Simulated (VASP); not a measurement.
Here is a VASP 6.6.1 calculation.

Contents of INCAR:

```
ALGO     = Normal         # electronic algorithm
EDIFF    = 1E-6           # SCF threshold, eV
ENCUT    = 400            # plane-wave cutoff, eV
GGA      = PE             # functional
GGA_COMPAT= F            
ISIF     = 2              # what is computed and relaxed
ISMEAR   = -1             # smearing method
ISPIN    = 2              # spin polarisation
LASPH    = T              # aspherical terms in the spheres
LCHARG   = F              # write CHGCAR
LORBIT   = 11             # projections on sites
LREAL    = Auto         
LWAVE    = F              # write WAVECAR
MAGMOM   = 0 0 0 0 0 0 0 0 0 0 0 0 0 0 0 0 0.05 0.03 0.04 0.05 0.04 0.03 0.04 0.05 0.04 0.04 0.04 0.04 0.05 0.04 0.04 0.05 # initial moments
NBANDS   = 170            # bands
NELECT   = 287.0        
NELM     = 200            # most SCF steps
NUPDOWN  = 1.0            # fixed moment
PREC     = Accurate       # precision mode
SIGMA    = 0.01           # smearing width, eV
```

Contents of KPOINTS:

```
k-points
0
Gamma
  1 1 1
```

File POSCAR:

```
In15GaP16
1.0
   -5.9082634705      5.9082634705     -5.9082634705
    5.9082634705      5.9082634705      5.9082634705
    5.9082634705     -5.9082634705     -5.9082634705
In Ga P
15 1 16
Direct
    0.0058628266      0.0040738431      0.0056588919
    0.0030218837      0.2517277727      0.7470529307
    0.0012143514      0.4963816551      0.4976026995
    0.0032910957      0.7552263426      0.2534430845
    0.2516506530      0.0043407461      0.7472721025
    0.2489661660      0.4983223270      0.2521052647
    0.2532821027      0.7508882488      0.0006122114
    0.4980578093      0.0035470714      0.5002974434
    0.4978701238      0.2508379774      0.2522195205
    0.4976787985      0.4978259692     -0.0046381563
    0.4991742476      0.7445236755      0.7459039732
    0.7562321898      0.0023447619      0.2530688547
    0.7506879888      0.2517909535     -0.0008871092
    0.7453209899      0.4969841032      0.7461552686
    0.7501886429      0.7496908183      0.4998740790
    0.2486776360      0.2499343975      0.4987318116
   -0.0005977782      0.0017970044      0.7519180729
    0.0144213292      0.2506133807      0.4996154671
    0.0002517309      0.5025798155      0.2501341677
   -0.0039980309      0.7484205331     -0.0018539575
    0.2497689878      0.0154283839      0.4994324325
    0.2502977412      0.2515579219      0.2648661733
    0.2493850415      0.4996129343      0.0013889324
    0.2476086930      0.7520124193      0.7479047626
    0.5023163851      0.0020940552      0.2508310760
    0.4990883484      0.2508503180      0.0018887928
    0.4839795596      0.4850987831      0.7347689820
    0.4982304334      0.7522382850      0.4983772951
    0.7464656030     -0.0018363201     -0.0021827891
    0.7514755553      0.2503394987      0.7488188088
    0.7514407155      0.5000440986      0.4997133651
    0.7478921795      0.7485164456      0.2472396454
```

Potentials or basis: VASP PAW PBE potentials, release 64 (In_d, Ga_d, P).

Run with:

```bash
$ cat potpaw_PBE.64/In_d/POTCAR potpaw_PBE.64/Ga_d/POTCAR potpaw_PBE.64/P/POTCAR > POTCAR
$ mpirun -np 1 vasp_gam > vasp.out
```

Q: Predict the largest force.

A: 0.188 eV/Å.

Forces on the atoms (eV/Å):
```
In   0.030 -0.153  0.106
In  -0.051 -0.025 -0.102
In   0.066  0.099 -0.095
In  -0.061  0.073  0.067
In   0.031 -0.086 -0.004
In  -0.072  0.092 -0.087
In   0.065 -0.050  0.140
In  -0.078  0.076 -0.015
In  -0.033  0.049 -0.080
In  -0.050  0.038 -0.015
In   0.124 -0.049  0.093
In  -0.048  0.040  0.087
In  -0.062 -0.074 -0.073
In   0.048  0.020 -0.036
In   0.005  0.076  0.010
Ga  -0.045  0.102 -0.121
P   -0.028  0.023  0.002
P    0.038 -0.065  0.072
P    0.053 -0.066  0.105
P   -0.068  0.072 -0.094
P    0.034 -0.056  0.033
P    0.035 -0.017  0.065
P    0.060 -0.027  0.025
P   -0.070  0.034 -0.071
P   -0.002 -0.033 -0.019
P    0.000  0.012  0.020
P    0.004 -0.009 -0.015
P    0.005 -0.027 -0.022
P   -0.026  0.092 -0.056
P    0.046 -0.023  0.042
P    0.003 -0.048  0.064
P    0.047 -0.091 -0.023
```

Caveat: the k points lie up to 0.75 Å⁻¹ apart; the cell carries a net charge on a neutralising background, which shifts energy and pressure; the cell is charged against a uniform background, so pressure and absolute levels hang on convention; spin-orbit coupling is left out, which moves the levels of the heavy elements; the total moment is fixed, so each spin has its own Fermi level and the state may be an excited one.

Cost: the PBE single point behind this (32 atoms in its input) needed 10 min (wall time) on one MPI rank of virtual AMD Turin. The host was shared, so the time is rough.
